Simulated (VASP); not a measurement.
Write the native input for VASP 6.6.1 that does the following.

```
Task                   : relaxation of cell and atoms
Functional             : PBE
Potentials or basis    : VASP PAW PBE potentials, release 64 (Sn_d, S)
Cutoff                 : 600 eV
k mesh                 : 12 × 12 × 4
Occupations            : gaussian, width 0.1 eV
Spin                   : no spin polarisation
Dipole correction      : no
Further INCAR settings : ALGO = Normal; EDIFF = 1e-06; IBRION = 2; EDIFFG = -0.01; NSW = 100; ISIF = 3
```

The structure of Sn3S2 lies in POSCAR:

```
Sn3S2
1.0
    3.7555160082      0.0000000000      0.0000000000
   -1.8777580041      3.2523722675      0.0000000000
    0.0000000000      0.0000000000     10.2329444213
Sn S
3 2
Direct
    0.0000000000      0.0000000000      0.0000000000
    0.3333333333      0.6666666667      0.6318241134
    0.6666666667      0.3333333333      0.3681758866
    0.3333333333      0.6666666667      0.1929004842
    0.6666666667      0.3333333333      0.8070995158
```

One way to write it, as run:

INCAR

```
PREC = Accurate
ENCUT = 600
EDIFF = 1E-6
ISMEAR = 0
SIGMA = 0.1
LREAL = F
LASPH = T
NELM = 80
ALGO = Normal
ISIF = 3
LWAVE = F
LCHARG = F
GGA = PE
IBRION = 2
NSW = 100
EDIFFG = -0.01
```

KPOINTS

```
regular mesh
0
Gamma
  12 12 4
```

Potentials or basis: VASP PAW PBE potentials, release 64 (Sn_d, S).

Command:

```console
$ cat potpaw_PBE.64/Sn_d/POTCAR potpaw_PBE.64/S/POTCAR > POTCAR
$ mpirun -np 1 vasp_std > vasp.out
```

It gave:

```json
{"Relaxed volume": "25.11 Å³/atom", "Relaxed cell": "a = 3.738 Å, b = 3.738 Å, c = 10.374 Å, α = 90.00°, β = 90.00°, γ = 120.00°", "Space group after relaxing (to 0.1 Å)": "P-3m1 (No. 164)", "Energy gained by relaxing": "0.5 meV/atom", "Ionic steps": "9", "Pressure after relaxing": "0.0 GPa", "Largest force after relaxing": "0.007 eV/Å", "Band gap on the k mesh": "zero (bands 27 and 28 overlap by 3.04 eV)"}
```

Caveat: spin-orbit coupling is left out, which moves the levels of the heavy elements.

Run time: 11 min on 1 thread of Intel(R) Xeon(R) 6975P-C (Granite Rapids), on a shared host, peak memory 0.45 GiB.
